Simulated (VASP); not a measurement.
# P (Im-3m) in VASP: further runs

The runs below take P through relaxation of cell and atoms, with PBEsol.

Program: VASP 6.6.1. These are calculated values, not measurements. Logs are shortened: lines on timing, memory, paths and dates and some standing lists are left out, and cuts for length are marked.

### Step 1. The cell of the first run

The structure is cubic, space group Im-3m (No. 229). The conventional cell has a = 2.334 Å, b = 2.334 Å, c = 2.334 Å, α = 90.00°, β = 90.00°, γ = 90.00°. Within 2.7 Å of P (site symmetry m-3m) lie 14 P at 2.02 to 2.33 Å.

This isn't the form of P at room conditions, which is orthorhombic.

### Step 2. Relaxation of cell and atoms, PBEsol, target pressure 400 GPa, at which the enthalpy is minimised

The input, INCAR:

```
PREC     = Accurate       # precision mode
ENCUT    = 500            # plane-wave cutoff, eV
EDIFF    = 1E-7           # SCF threshold, eV
ISMEAR   = 0              # smearing method
SIGMA    = 0.1            # smearing width, eV
LREAL    = False          # projectors in reciprocal space
LASPH    = True           # aspherical terms in the spheres
NELM     = 120            # most SCF steps
ALGO     = Normal         # electronic algorithm
ISIF     = 3              # what is computed and relaxed
LWAVE    = False          # write WAVECAR
LCHARG   = False          # write CHGCAR
GGA      = PS             # functional
IBRION   = 2              # ionic algorithm
NSW      = 70             # ionic steps
EDIFFG   = -0.004         # ionic threshold
PSTRESS  = 4000.0       
GGA_COMPAT= False        
NELMIN   = 4
```

The input, KPOINTS:

```
Automatic mesh
0
Gamma
  24 24 24
```

The input, POSCAR:

```
P
1.0
   -1.1668238970      1.1668238970      1.1668238970
    1.1668238970     -1.1668238970      1.1668238970
    1.1668238970      1.1668238970     -1.1668238970
P
1
Direct
    0.0000000000      0.0000000000      0.0000000000
```

Potentials or basis: VASP PAW PBE potentials, release 64 (P).

On the command line:

```bash
> cat potpaw_PBE.64/P/POTCAR > POTCAR
> mpirun -np 1 vasp_std > vasp.out
```

OUTCAR:

```text
PREC = Accurate
   ENCUT = 500
   EDIFF = 1E-7
   ISMEAR = 0
   LREAL = False
   LASPH = True
   NELM = 120
   ISIF = 3
   GGA = PS
   IBRION = 2
   NSW = 70
   EDIFFG = -0.004
   PSTRESS = 4000.0
   NELMIN = 4

 ion  position               nearest neighbor table
   1  0.000  0.000  0.000-

  LATTYP: Found a body centered cubic cell.
 ALAT       =     2.3336477940

  Lattice vectors:

 A1 = (  -1.1668238970,   1.1668238970,   1.1668238970)
 A2 = (   1.1668238970,  -1.1668238970,   1.1668238970)
 A3 = (   1.1668238970,   1.1668238970,  -1.1668238970)

Analysis of symmetry for initial positions (statically):
=====================================================================
 Subroutine PRICEL returns:
 Original cell was already a primitive cell.

 Routine SETGRP: Setting up the symmetry group for a
 body centered cubic supercell.

 Subroutine GETGRP returns: Found 48 space group operations
 (whereof 48 operations were pure point group operations)
 out of a pool of 48 trial point group operations.

The static configuration has the point symmetry O_h .

Analysis of symmetry for dynamics (positions and initial velocities):
=====================================================================
 Subroutine PRICEL returns:
 Original cell was already a primitive cell.

 Routine SETGRP: Setting up the symmetry group for a
 body centered cubic supercell.

 Subroutine GETGRP returns: Found 48 space group operations
 (whereof 48 operations were pure point group operations)
 out of a pool of 48 trial point group operations.

The dynamic configuration has the point symmetry O_h .

 Subroutine INISYM returns: Found 48 space group operations
 (whereof 48 operations are pure point group operations),
 and found     1 'primitive' translations

----------------------------------------------------------------------------------------

                                     Primitive cell

  volume of cell :       6.3544

  direct lattice vectors                    reciprocal lattice vectors
    -1.166823897  1.166823897  1.166823897     0.000000000  0.428513678  0.428513678
     1.166823897 -1.166823897  1.166823897     0.428513678  0.000000000  0.428513678
     1.166823897  1.166823897 -1.166823897     0.428513678  0.428513678  0.000000000

  length of vectors
     2.020998273  2.020998273  2.020998273     0.606009855  0.606009855  0.606009855

  position of ions in fractional coordinates (direct lattice)
     0.000000000  0.000000000  0.000000000

  ion indices of the primitive-cell ions
   primitive index   ion index
                 1           1

----------------------------------------------------------------------------------------

 KPOINTS: Automatic mesh

Automatic generation of k-mesh.
 Grid dimensions read from file:
 generate k-points for:   24   24   24

 Generating k-lattice:

  Cartesian coordinates                     Fractional coordinates (reciprocal lattice)
     0.000000000  0.017854737  0.017854737     0.041666667  0.000000000  0.000000000
     0.017854737  0.000000000  0.017854737     0.000000000  0.041666667  0.000000000
     0.017854737  0.017854737  0.000000000     0.000000000  0.000000000  0.041666667

  Length of vectors
     0.025250411  0.025250411  0.025250411

  Shift w.r.t. Gamma in fractional coordinates (k-lattice)
     0.000000000  0.000000000  0.000000000

 Subroutine IBZKPT returns following result:
 ===========================================

 Found    413 irreducible k-points:

 Following reciprocal coordinates:
            Coordinates               Weight
  0.000000  0.000000  0.000000      1.000000
  0.041667  0.000000  0.000000     12.000000
  0.083333  0.000000  0.000000     12.000000
  0.125000  0.000000  0.000000     12.000000
  0.166667  0.000000  0.000000     12.000000
  0.208333  0.000000  0.000000     12.000000
[... 16 lines left out ...]
  0.416667  0.041667  0.000000     48.000000
  0.458333  0.041667  0.000000     48.000000
 [... further k-points ...]
   k-points           NKPTS =    413   k-points in BZ     NKDIM =    413   number of bands    NBANDS=      6
   number of dos      NEDOS =    301   number of ions     NIONS =      1
   total plane-waves  NPLWV =   4096
   dimension x,y,z NGX =    16 NGY =   16 NGZ =   16
   dimension x,y,z NGXF=    32 NGYF=   32 NGZF=   32
   ions per type =               1
   NGX,Y,Z   is equivalent  to a cutoff of  13.16, 13.16, 13.16 a.u.
   NGXF,Y,Z  is equivalent  to a cutoff of  26.32, 26.32, 26.32 a.u.
 SYSTEM =  unknown system
   PREC   = accura    normal or accurate (medium, high low for compatibility)
   ISTART =      0    job   : 0-new  1-cont  2-samecut
   ICHARG =      2    charge: 1-file 2-atom 10-const
   ISPIN  =      1    spin polarized calculation?
   LNONCOLLINEAR =      F non collinear calculations
   LSORBIT =      F    spin-orbit coupling
   LASPH  =      T    aspherical Exc in radial PAW
   ENCUT  =  500.0 eV  36.75 Ry    6.06 a.u.   3.68  3.68  3.68*2*pi/ulx,y,z
   NELM   =    120;   NELMIN=  4; NELMDL= -5     # of ELM steps
   EDIFF  = 0.1E-06   stopping-criterion for ELM
   LREAL  =      F    real-space projection
   EDIFFG = -.4E-02   stopping-criterion for IOM
   NSW    =     70    number of steps for IOM
   IBRION =      2    ionic relax: 0-MD 1-quasi-New 2-CG
   NFREE  =      1    steps in history (QN), initial steepest desc. (CG)
   ISIF   =      3    stress and relaxation
   ISYM   =      2    0-nonsym 1-usesym 2-fastsym
   POTIM  = 0.5000    time-step for ionic-motion
   TEBEG  =    0.0;   TEEND  =   0.0 temperature during run
   PSTRESS= 4000.0 pullay stress
   NELECT =       5.0000    total number of electrons
   NUPDOWN=      -1.0000    fix difference up-down
   EMIN   =  10.00;   EMAX   =-10.00  energy-range for DOS
   EFERMI =   0.00;   METHOD = LEGACY
   ISMEAR =     0;   SIGMA  =   0.10  broadening in eV -4-tet -1-fermi 0-gaus
   EFERMI_NEDOS =   21; number of points for ismear=-14 and -15
   IALGO  =     38    algorithm
   IMIX   =      4    mixing-type and parameters
     AMIX     =   0.40;   BMIX     =  1.00
     AMIX_MAG =   1.60;   BMIX_MAG =  1.00
  volume/ion in A,a.u.               =       6.35        42.88
  Fermi-wavevector in a.u.,A,eV,Ry     =   1.511377  2.856089 31.079256  2.284261
  Thomas-Fermi vector in A             =   2.621442
   LORBIT       =      0    0 simple, 1 ext, 2 COOP (PROOUT), +10 PAW based schemes
   GGA     = PS    functional components
   LHFCALC =     F    Hartree Fock is set to
   AEXX    =    0.0000 exact exchange contribution
   IVDW    =     0    specifies the selected vdW correction
   LEPSILON=     F    determine dielectric tensor
   LRPA    =     F    only Hartree local field effects (RPA)
 conjugate gradient relaxation of ions
 non-spin polarized calculation
 Gauss-broadening in eV      SIGMA  =   0.10
  energy-cutoff  :      500.00
  volume of cell :        6.35
 maximum number of plane-waves:       177
   NGX =  7   NGY =  7   NGZ =  7

--------------------------------------- Ionic step        1  -------------------------------------------

 number of electron       5.0000000 magnetization

 Free energy of the ion-electron system (eV)
  ---------------------------------------------------
  ext. energy  EPLUGINS =         0.00000000
  ---------------------------------------------------
  free energy    TOTEN  =        -0.50717625 eV

  energy without entropy =       -0.50604243  energy(sigma->0) =       -0.50660934

------------------------ aborting loop because EDIFF is reached ----------------------------------------

  FORCE on cell =-STRESS in cart. coord.  units (eV):
  Direction    XX          YY          ZZ          XY          YZ          ZX
  --------------------------------------------------------------------------------------
  -------------------------------------------------------------------------------------
  Total       15.7822336     15.7822336     15.7822336      0.0000000      0.0000000     -0.0000000
  in kB     3979.2673057   3979.2673057   3979.2673057      0.0000000      0.0000000     -0.0000000
  external PRESSURE =     -20.7326943 kB  Pullay stress =    4000.0000000 kB
[... 59 lines left out ...]
  enthalpy is  TOTEN    =        15.3600817139 eV   P V=       15.6764111823

--------------------------------------- Ionic step        3  -------------------------------------------

 number of electron       5.0000000 magnetization

 Free energy of the ion-electron system (eV)
  ---------------------------------------------------
  ext. energy  EPLUGINS =         0.00000000
  ---------------------------------------------------
  free energy    TOTEN  =        -0.48270245 eV

  energy without entropy =       -0.48157631  energy(sigma->0) =       -0.48213938

 E-fermi :  25.8596     XC(G=0): -15.4050

 val. band max:       25.8393629903   @ k =   0.2083   0.0417   0.0417
 cond. band min:      25.8967443523   @ k =   0.2083   0.0833   0.0000
 fundamental gap:      0.0573813620
 Fermi energy:        25.8595550583

 k-point     1 :       0.0000    0.0000    0.0000
  band No.  band energies     occupation
      1      -1.9531      2.00000
      2      40.7611      0.00000
      3      40.7611      0.00000
      4      40.7611      0.00000
      5      45.9003      0.00000
      6      45.9003      0.00000

 k-point     2 :       0.0417    0.0000    0.0000
  band No.  band energies     occupation
      1      -1.8626      2.00000
      2      39.8541      0.00000
      3      40.3237      0.00000
      4      40.4058      0.00000
      5      45.2384      0.00000
      6      45.9664      0.00000
[... 190 lines left out ...]
 k-point    24 :       0.4583    0.0417    0.0000
  band No.  band energies     occupation
      1       9.3819      2.00000
      2      12.2543      2.00000
      3      30.7239      0.00000
      4      33.2743      0.00000
      5      37.2210      0.00000
      6      40.6243      0.00000

 [... further k-points ...]
[... 5 lines left out ...]
  --------------------------------------------------------------------------------------
  -------------------------------------------------------------------------------------
  Total       15.8399614     15.8399614     15.8399614     -0.0000000     -0.0000000     -0.0000000
  in kB     4000.0096122   4000.0096122   4000.0096122     -0.0000000     -0.0000000     -0.0000000
  external PRESSURE =       0.0096122 kB  Pullay stress =    4000.0000000 kB
[... 16 lines left out ...]
  FREE ENERGIE OF THE ION-ELECTRON SYSTEM (eV)
  ---------------------------------------------------
  free  energy   TOTEN  =        -0.4827024527 eV

  energy  without entropy=       -0.4815763052  energy(sigma->0) =       -0.48213938

  enthalpy is  TOTEN    =        15.3572208356 eV   P V=       15.8399232884

 reached required accuracy - stopping structural energy minimisation
```

It took 12 s on 1 thread of Intel Xeon 8481C, shared host; peak memory 0.12 GiB.

Results:

| Property | Result |
| --- | --- |
| Free energy | -0.4827 eV |
| Relaxed volume | 6.34 Å³/atom |
| Relaxed cell | a = 2.020 Å, b = 2.020 Å, c = 2.020 Å, α = 109.47°, β = 109.47°, γ = 109.47° |
| Space group after relaxing (to 0.1 Å) | Im-3m (No. 229) |
| Energy change on relaxing (the run minimises the enthalpy) | +24.5 meV/atom |
| Ionic steps | 3 |
| Pressure after relaxing | 400.0 GPa |
| Band gap on the k mesh | zero (an odd number of electrons rules out a gap without spin polarisation) |

Step by step:
```
step  energy change (eV)  largest force (eV/Å)  pressure (GPa)  volume (Å³)
   1              0.0000                0.0000          397.93         6.35
   2              0.1908                0.0000          414.12         6.28
   3              0.0245                0.0000          400.00         6.34
```

Final structure:
```
CELL_PARAMETERS angstrom
-1.16622 1.16622 1.16622
1.16622 -1.16622 1.16622
1.16622 1.16622 -1.16622
ATOMIC_POSITIONS crystal
P 0.00000 0.00000 0.00000
```

Levels at points of the mesh, in eV from the Fermi level:
| k point | band 1 | band 2 | band 3 | band 4 | band 5 | band 6 |
| --- | --- | --- | --- | --- | --- | --- |
| (0.00, 0.00, 0.00) | -27.81 | 14.90 | 14.90 | 14.90 | 20.04 | 20.04 |
| (0.50, 0.00, 0.00) | -16.13 | -14.12 | 5.95 | 7.38 | 10.81 | 14.01 |
| (0.50, 0.50, 0.50) | -4.53 | -4.53 | -4.53 | -3.39 | -3.39 | 6.59 |

Caveat: the cell is relaxed towards a set pressure, so the run minimises the enthalpy, not the energy; the PAW data sets were made with another functional, which shifts forces and pressure a little; an odd number of electrons without spin polarisation forces a metal; a magnetic or distorted state may lie lower.

### Step 3. Relaxation of cell and atoms, PBEsol, target pressure 200 GPa, at which the enthalpy is minimised

This run uses another cell than the first one, of 7.72 Å³/atom.

The input, INCAR:

```
PREC     = Accurate       # precision mode
ENCUT    = 500            # plane-wave cutoff, eV
EDIFF    = 1E-7           # SCF threshold, eV
ISMEAR   = 0              # smearing method
SIGMA    = 0.1            # smearing width, eV
LREAL    = F              # projectors in reciprocal space
LASPH    = T              # aspherical terms in the spheres
NELM     = 120            # most SCF steps
ALGO     = Normal         # electronic algorithm
ISIF     = 3              # what is computed and relaxed
LWAVE    = F              # write WAVECAR
LCHARG   = F              # write CHGCAR
GGA      = PS             # functional
IBRION   = 2              # ionic algorithm
NSW      = 70             # ionic steps
EDIFFG   = -0.004         # ionic threshold
PSTRESS  = 2000.0       
GGA_COMPAT= F            
NELMIN   = 4
```

KPOINTS is that of step 2.

The input, POSCAR:

```
P
1.0
   -1.2448394517      1.2448394517      1.2448394517
    1.2448394517     -1.2448394517      1.2448394517
    1.2448394517      1.2448394517     -1.2448394517
P
1
Direct
    0.0000000000      0.0000000000      0.0000000000
```

Potentials or basis: VASP PAW PBE potentials, release 64 (P).

On the command line:

```bash
> cat potpaw_PBE.64/P/POTCAR > POTCAR
> mpirun -np 1 vasp_std > vasp.out
```

Run time: 9.1 s. Hardware: 1 thread of Intel Xeon 8481C, shared host; peak memory 0.13 GiB.

The run converged. Its results:

| Item | Value |
| --- | --- |
| Free energy | -2.9420 eV |
| Relaxed volume | 7.71 Å³/atom |
| Relaxed cell | a = 2.156 Å, b = 2.156 Å, c = 2.156 Å, α = 109.47°, β = 109.47°, γ = 109.47° |
| Space group after relaxing (to 0.1 Å) | Im-3m (No. 229) |
| Energy change on relaxing (the run minimises the enthalpy) | +4.2 meV/atom |
| Ionic steps | 3 |
| Pressure after relaxing | 200.0 GPa |
| Band gap on the k mesh | zero (an odd number of electrons rules out a gap without spin polarisation) |

The path:
```csv
step,energy change (eV),largest force (eV/Å),pressure (GPa),volume (Å³)
1,0.0000,0.0000,199.68,7.72
2,0.0217,0.0000,201.39,7.70
3,0.0042,0.0000,200.01,7.71
```

Final structure:
```
P
1.0
    -1.24466    1.24466    1.24466
     1.24466   -1.24466    1.24466
     1.24466    1.24466   -1.24466
P
1
Direct
  0.00000 0.00000 0.00000
```

Levels at points of the mesh, in eV from the Fermi level:
```
           k point  band 1  band 2  band 3  band 4  band 5  band 6
(0.00, 0.00, 0.00)  -24.70   13.91   13.91   13.91   15.67   15.67
(0.50, 0.00, 0.00)  -13.97  -12.90    5.55    6.26    9.18   11.91
(0.50, 0.50, 0.50)   -4.27   -4.27   -4.27   -1.77   -1.77    2.76
```

Caveat: the cell is relaxed towards a set pressure, so the run minimises the enthalpy, not the energy; the PAW data sets were made with another functional, which shifts forces and pressure a little; an odd number of electrons without spin polarisation forces a metal; a magnetic or distorted state may lie lower.

### Step 4. Relaxation of cell and atoms, PBEsol, target pressure 1e-06 GPa, at which the enthalpy is minimised

This run uses another cell than the first one, of 10.53 Å³/atom.

The input, INCAR:

```
SYSTEM = P
PREC = Accurate
ENCUT = 500
EDIFF = 1E-7
ISMEAR = 0
SIGMA = 0.1
LREAL = .False.
LASPH = .True.
NELM = 120
ALGO = Normal
ISIF = 3
LWAVE = .False.
LCHARG = .False.
GGA = PS
IBRION = 2
NSW = 70
EDIFFG = -0.004
PSTRESS = 9.999999999999999e-06
GGA_COMPAT = .False.
NELMIN = 4
```

The input, KPOINTS:

```
regular mesh
0
Gamma
  24 24 24
  0 0 0
```

The input, POSCAR:

```
P
1.0
   -1.3806384350      1.3806384350      1.3806384350
    1.3806384350     -1.3806384350      1.3806384350
    1.3806384350      1.3806384350     -1.3806384350
P
1
Direct
    0.0000000000      0.0000000000      0.0000000000
```

On the command line:

```bash
> cat potpaw_PBE.64/P/POTCAR > POTCAR
> mpirun -np 1 vasp_std > vasp.out
```

Wall time 67 s (1 thread of Intel Xeon 8481C, shared host); peak memory 0.13 GiB.

The run converged. Its results:

```yaml
Free_energy: -5.2201 eV
Relaxed_volume: 13.69 Å³/atom
Relaxed_cell: a = 2.610 Å, b = 2.610 Å, c = 2.610 Å, α = 109.47°, β = 109.47°, γ = 109.47°
Space_group_after_relaxing_to_0.1_Å: Im-3m (No. 229)
Energy_change_on_relaxing_the_run_minimises_the_enthalpy: -381.3 meV/atom
Ionic_steps: 6
Pressure_after_relaxing: 0.0 GPa
Band_gap_on_the_k_mesh: zero (an odd number of electrons rules out a gap without spin polarisation)
```

The path:
```
step  energy change (eV)  largest force (eV/Å)  pressure (GPa)  volume (Å³)
   1              0.0000                0.0000           48.11        10.53
   2             -0.2691                0.0000          -12.93        16.11
   3             -0.3813                0.0000            0.07        13.68
   4             -0.3812                0.0000           -0.47        13.75
   5             -0.3812                0.0000            0.12        13.67
   6             -0.3813                0.0000            0.00        13.69
```

Final structure:
```
CELL_PARAMETERS angstrom
-1.50684 1.50684 1.50684
1.50684 -1.50684 1.50684
1.50684 1.50684 -1.50684
ATOMIC_POSITIONS crystal
P 0.00000 0.00000 0.00000
```

Levels at points of the mesh, in eV from the Fermi level:
```
           k point  band 1  band 2  band 3  band 4  band 5  band 6
(0.00, 0.00, 0.00)  -16.85    7.60    7.60    7.60   12.17   12.17
(0.50, 0.00, 0.00)  -10.06   -8.19    2.62    5.51    7.35    8.39
(0.50, 0.50, 0.50)   -3.84   -2.68   -2.68   -2.68    2.18    2.18
```

Caveat: the cell is relaxed towards a set pressure, so the run minimises the enthalpy, not the energy; the volume moved by over 15 % at a fixed basis, so the end points are rough; the PAW data sets were made with another functional, which shifts forces and pressure a little; an odd number of electrons without spin polarisation forces a metal; a magnetic or distorted state may lie lower.

(Continued in part 2 of 2.)

The gap in the log of VASP goes by the Fermi energy; the results here count the filled bands.